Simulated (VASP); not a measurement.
Write the native input for VASP 6.6.1 that does the following.

| Item | Value |
| --- | --- |
| Task | single point |
| Functional | PBE |
| Potentials or basis | VASP PAW PBE potentials, release 64 (B, Te) |
| Cutoff | 500 eV |
| k mesh | 4 × 4 × 4 |
| Occupations | gaussian, width 0.1 eV |
| Spin | no spin polarisation |
| Dipole correction | no |
| Further INCAR settings | ALGO = Normal; EDIFF = 1e-06; NBANDS = 21 |

The structure of B2Te lies in POSCAR:

```
B2Te
1.0
    4.6962413650      0.0000000000      0.0000000000
    0.0000000000      4.6962413650      0.0000000000
    0.0000000000      0.0000000000      4.6962413650
B Te
4 2
Direct
    0.2500000000      0.2500000000      0.2500000000
    0.2500000000      0.7500000000      0.7500000000
    0.7500000000      0.7500000000      0.2500000000
    0.7500000000      0.2500000000      0.7500000000
    0.0000000000      0.0000000000      0.0000000000
    0.5000000000      0.5000000000      0.5000000000
```

The input as run:

INCAR

```
SYSTEM = B2Te
ALGO = Normal
EDIFF = 1E-6
ENCUT = 500
GGA = PE
GGA_COMPAT = .FALSE.
ISIF = 2
ISMEAR = 0
LASPH = .TRUE.
LCHARG = .TRUE.
LELF = .TRUE.
LREAL = .FALSE.
LVHAR = .TRUE.
LWAVE = .FALSE.
NBANDS = 21
NELM = 120
PREC = Accurate
SIGMA = 0.1
```

KPOINTS

```
k-points
0
G
  4 4 4
  0 0 0
```

Potentials or basis: VASP PAW PBE potentials, release 64 (B, Te).

The run is started by

```bash
$ cat potpaw_PBE.64/B/POTCAR potpaw_PBE.64/Te/POTCAR > POTCAR
$ mpirun -np 1 vasp_std > vasp.out
```

Results of the run:

The pressure is 12.0 GPa and the band gap on the k mesh is zero (bands 12 and 13 overlap by 1.92 eV).

Caveat: the cell stands under pressure; spin-orbit coupling is left out, which moves the levels of the heavy elements.

It took 32 s on 1 thread of Intel Xeon 8259CL, with other jobs on the host, peak memory 0.21 GiB.
